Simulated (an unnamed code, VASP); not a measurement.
# InB5 in VASP and in the unnamed code

File INCAR:

```
SYSTEM = InB5
PREC = Accurate ; ENCUT = 500
EDIFF = 1E-7 ; ISMEAR = 0
SIGMA = 0.1 ; LREAL = .False.
LASPH = .True. ; NELM = 120
ALGO = Normal ; ISIF = 3
LWAVE = .False. ; LCHARG = .False.
GGA = PE ; IBRION = 2
NSW = 90 ; EDIFFG = -0.04
GGA_COMPAT = .False. ; NELMIN = 4
```

Contents of KPOINTS:

```
regular mesh
0
Gamma
  4 4 4
  0 0 0
```

POSCAR

```
InB5
1.0
    0.0000000000      3.2727035600      3.2727035600
    3.2727035600      0.0000000000      3.2727035600
    3.2727035600      3.2727035600      0.0000000000
In B
1 5
Direct
    0.0000000000      0.0000000000      0.0000000000
    0.2500000000      0.2500000000      0.2500000000
    0.1295901500      0.6234699500      0.6234699500
    0.6234699500      0.6234699500      0.6234699500
    0.6234699500      0.6234699500      0.1295901500
    0.6234699500      0.1295901500      0.6234699500
```

Input for the unnamed code:

```yaml
crystal:
  lattice:
    - [0.0, 3.27270356, 3.27270356]
    - [3.27270356, 0.0, 3.27270356]
    - [3.27270356, 3.27270356, 0.0]
  atoms:
    - { symbol: In, position: [0.0, 0.0, 0.0] }
    - { symbol: B, position: [0.25, 0.25, 0.25] }
    - { symbol: B, position: [0.12959015, 0.62346995, 0.62346995] }
    - { symbol: B, position: [0.62346995, 0.62346995, 0.62346995] }
    - { symbol: B, position: [0.62346995, 0.62346995, 0.12959015] }
    - { symbol: B, position: [0.62346995, 0.12959015, 0.62346995] }
basis:
  ecutwfc: 420
kpoints:
  mp_grid: { grid: [4, 4, 4] }
hamiltonian:
  xc: pbe
scf:
  occupations: { method: gaussian, width: 0.1 }
  lower_state_search: "off"
output:
  forces: true
  stress: true
  eigenvalues: true
relax:
  adjacent_minimum: "off"
  f_tol: 0.04
  max_steps: 70
  cell: { stress_tol: 0.4 }
```

Change from the starting cell: species swapped into the ZrNi5 type (F-43m, No. 216).

Alike in both runs: task relaxation of cell and atoms; functional PBE; k mesh 4 × 4 × 4; occupations gaussian, width 0.1 eV; no spin polarisation.

|  | VASP | unnamed code |
| --- | --- | --- |
| version | VASP 6.6.1 | unnamed code |
| potentials or method | VASP PAW PBE potentials, release 64 (In_d, B), cutoff 500 eV | scalar-relativistic, plane waves, PAW |
| valence electrons in the cell | 28 | 28 |

VASP gave:

* gap on the k mesh at the Fermi level, each at its own relaxed structure (eV): none
* relaxed volume (Å³/atom): 9.89
* relaxed cell length with the largest relative difference (Å): 4.379

Task: Which values does the unnamed code return?

Result: gap on the k mesh at the Fermi level, each at its own relaxed structure (eV): none; relaxed volume (Å³/atom): 9.92; relaxed cell length with the largest relative difference (Å): 4.382.

A gap of «none» marks a metal or a gap that the smearing closes.

The k mesh is coarse, so the values compare programs but aren't converged. Noted on VASP's run: the volume moved by over 15 %.

How long it took:

- unnamed code: 6.9 s of wall time on 1 thread of an Intel Xeon 6975P-C (Granite Rapids), started by `dft run input.yaml --threads 1 --pin off --max-ram 2048MiB --backend cpu --events-out ev --progress --plain --runs-dir out`.

Each time is that of a single run on a shared host, so it is rough. The unnamed code's time covers its whole relaxation, of 8 steps. The unnamed code was a development build. These times show the scale of the cost.
